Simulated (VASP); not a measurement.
Set up this calculation in VASP 6.6.1, as the native input.

```yaml
Task: single point
Functional: PBE
Potentials_or_basis: VASP PAW PBE potentials, release 64 (As, Mn_pv)
Cutoff: 520 eV
k_mesh: 8 × 8 × 5
Occupations: gaussian, width 0.012 eV
Spin: collinear spin, ferromagnetic start
Starting_moments: "[0.0, 0.0, 4.0, 4.0] μB"
Dipole_correction: no
Further_INCAR_settings: ALGO = Normal; EDIFF = 1e-06; NBANDS = 30
```

The structure of MnAs lies in POSCAR:

```
MnAs
1.0
    3.7100000000      0.0000000000      0.0000000000
   -1.8550000000      3.2129542480      0.0000000000
    0.0000000000      0.0000000000      5.6910000000
As Mn
2 2
Direct
    0.6666666667      0.3333333333      0.7500000000
    0.3333333333      0.6666666667      0.2500000000
    0.0000000000      0.0000000000      0.5000000000
    0.0000000000      0.0000000000      0.0000000000
```

These files were run (other wordings do the same):

INCAR

```
PREC     = Accurate       # precision mode
ENCUT    = 520            # plane-wave cutoff, eV
EDIFF    = 1E-6           # SCF threshold, eV
ISMEAR   = 0              # smearing method
SIGMA    = 0.012          # smearing width, eV
LREAL    = False          # projectors in reciprocal space
LASPH    = True           # aspherical terms in the spheres
NELM     = 150            # most SCF steps
ALGO     = Normal         # electronic algorithm
ISIF     = 2              # what is computed and relaxed
LWAVE    = False          # write WAVECAR
LCHARG   = False          # write CHGCAR
ISPIN    = 2              # spin polarisation
MAGMOM   = 0 0 4 4        # initial moments
LORBIT   = 11             # projections on sites
LMAXMIX  = 4              # l up to which the mixer works
GGA      = PE             # functional
NBANDS   = 30             # bands
```

KPOINTS

```
Automatic mesh
0
Gamma
  8 8 5
```

Potentials or basis: VASP PAW PBE potentials, release 64 (As, Mn_pv).

Run with:

```console
$ cat potpaw_PBE.64/As/POTCAR potpaw_PBE.64/Mn_pv/POTCAR > POTCAR
$ mpirun -np 1 vasp_std > vasp.out
```

It gave:

The pressure is -3.2 GPa, the net moment is 6.29 μB per cell and the site moments are As -0.12; Mn +3.21 μB. The valence electrons inside the program's atomic spheres are As 2.79; Mn 11.57.

Caveat: the cell stands under tension; the run started ferromagnetic, and an antiferromagnetic order may lie lower in energy.

It took 57 s on 1 thread of Intel(R) Xeon(R) 6975P-C (Granite Rapids) (shared host), peak memory 0.24 GiB.
